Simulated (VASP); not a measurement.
Si: single point with PBE

The system is Si.

```xyz
2
Lattice="0.0000 2.7242 2.7762 2.7242 0.0000 2.7762 2.7242 2.7242 0.0000" Properties=species:S:1:pos:R:3 pbc="T T T"
Si    0.0000    0.0000    0.0000
Si    1.3621    1.3621    1.3881
```

This cell differs from its parent crystal: strained cell.

```json
{"Program": "VASP 6.6.1", "Task": "single point", "Functional": "PBE", "Potentials or basis": "VASP PAW PBE potentials, release 64 (Si)", "Cutoff": "500 eV", "k mesh": "8 × 8 × 8", "Occupations": "gaussian, width 0.02 eV", "Spin": "no spin polarisation"}
```

```json
{"Pressure": "-0.7 GPa", "Band gap on the k mesh": "0.56 eV (least direct gap 2.49 eV)"}
```

Stress tensor (GPa, compression positive):
```
-0.06  0.00  0.00
 0.00 -0.06  0.00
 0.00  0.00 -1.94
```

Levels at points of the mesh, in eV from the valence-band top:
```csv
k point,band 1,band 2,band 3,band 4,band 5,band 6,band 7,band 8,band 9
"(0.00, 0.00, 0.00)",-11.81,-0.13,0.00,0.00,2.49,2.49,2.56,3.00,7.49
"(0.50, 0.00, 0.00)",-9.55,-6.88,-1.31,-1.13,1.38,3.25,3.38,7.65,10.33
"(0.50, 0.50, 0.00)",-7.84,-7.84,-2.73,-2.73,0.82,0.82,9.84,9.84,10.79
"(0.50, 0.00, 0.50)",-7.73,-7.73,-2.86,-2.86,0.67,0.67,9.77,9.77,10.91
```

Run time: 19 s on 1 thread of Intel Xeon 8481C, with other jobs on the host, peak memory 0.16 GiB.

Caveat: the cell differs from its parent crystal (strained cell). A k mesh can miss the band edges.
